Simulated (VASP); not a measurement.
## AlAs: single point with PBE

Crystal: AlAs.

```xyz
2
Lattice="0.0000 2.7921 2.7921 2.7921 0.0000 2.7921 2.7921 2.7921 0.0000" Properties=species:S:1:pos:R:3 pbc="T T T"
Al    0.0000    0.0000    0.0000
As    4.1881    4.1881    4.1881
```

This cell differs from its parent crystal: the cell strained.

| Item | Value |
| --- | --- |
| Program | VASP 6.6.1 |
| Task | single point |
| Functional | PBE |
| Potentials or basis | VASP PAW PBE potentials, release 64 (Al, As) |
| Cutoff | 500 eV |
| k mesh | 8 × 8 × 8 |
| Occupations | gaussian, width 0.05 eV |
| Spin | no spin polarisation |
| Dipole correction | no |
| Further INCAR settings | ALGO = Normal; EDIFF = 1e-06; NBANDS = 11 |

```json
{
  "Pressure": "6.3 GPa",
  "Band gap on the k mesh": "1.36 eV (least direct gap 2.39 eV)"
}
```

Levels at points of the mesh, in eV from the valence-band top:
```tsv
k point	band 1	band 2	band 3	band 4	band 5	band 6	band 7	band 8	band 9
(0.00, 0.00, 0.00)	-12.10	0.00	0.00	0.00	2.39	4.36	4.36	4.36	9.09
(0.50, 0.00, 0.00)	-10.58	-5.76	-0.85	-0.85	2.30	4.71	4.71	7.82	11.54
(0.50, 0.50, 0.00)	-9.99	-5.58	-2.27	-2.27	1.36	2.29	10.65	10.65	12.23
```

Run time: 8.6 s on 1 thread of Intel(R) Xeon(R) 6975P-C (Granite Rapids), with other jobs on the host, peak memory 0.16 GiB.

Caveat: the cell differs from its parent crystal (the cell strained); the cell stands under pressure. A k mesh can miss the band edges.
